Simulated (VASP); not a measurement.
# Ni: single point with PBE

Crystal: Ni.

```
Ni
1.0
    -1.75931    1.75931    0.00000
     0.00000    0.00000    3.51862
     1.75931    1.75931    0.00000
Ni
2
Direct
  0.00000 0.00000 0.00000
  0.50000 0.50000 0.50000
```

| Item | Value |
| --- | --- |
| Program | VASP 6.6.1 |
| Task | single point |
| Functional | PBE |
| Potentials or basis | VASP PAW PBE potentials, release 64 (Ni) |
| Cutoff | 520 eV |
| k mesh | 15 × 10 × 15 |
| Occupations | fermi-dirac, width 0.05 eV |
| Spin | collinear spin, ferromagnetic start |
| Starting moments | [1.0, 1.0] μB |

The pressure is 0.0 GPa, the net moment is 1.27 μB per cell and the site moments are Ni +0.65 μB. The valence electrons inside the program's atomic spheres are Ni 9.31.

Stress tensor (GPa, compression positive):
```
 0.05  0.00  0.00
 0.00  0.05  0.00
 0.00  0.00 -0.04
```

Levels at points of the mesh, in eV from the Fermi level:
Spin up:
```
           k point  band 9  band 10  band 11  band 12  band 13  band 14
(0.00, 0.00, 0.00)   -0.56    -0.48    -0.48     2.45     9.21    14.81
(0.00, 0.50, 0.00)   -1.60    -1.60    -0.92    -0.92    19.25    19.25
```
Spin down:
```
           k point  band 8  band 9  band 10  band 11  band 12  band 13
(0.00, 0.00, 0.00)   -0.67    0.06     0.39     0.39     2.41     9.46
(0.00, 0.50, 0.00)   -0.80   -0.80    -0.80    -0.31    -0.31    19.33
```

Wall time 75 s on 1 thread of Intel(R) Xeon(R) 6975P-C (Granite Rapids) (shared host), peak memory 0.24 GiB.
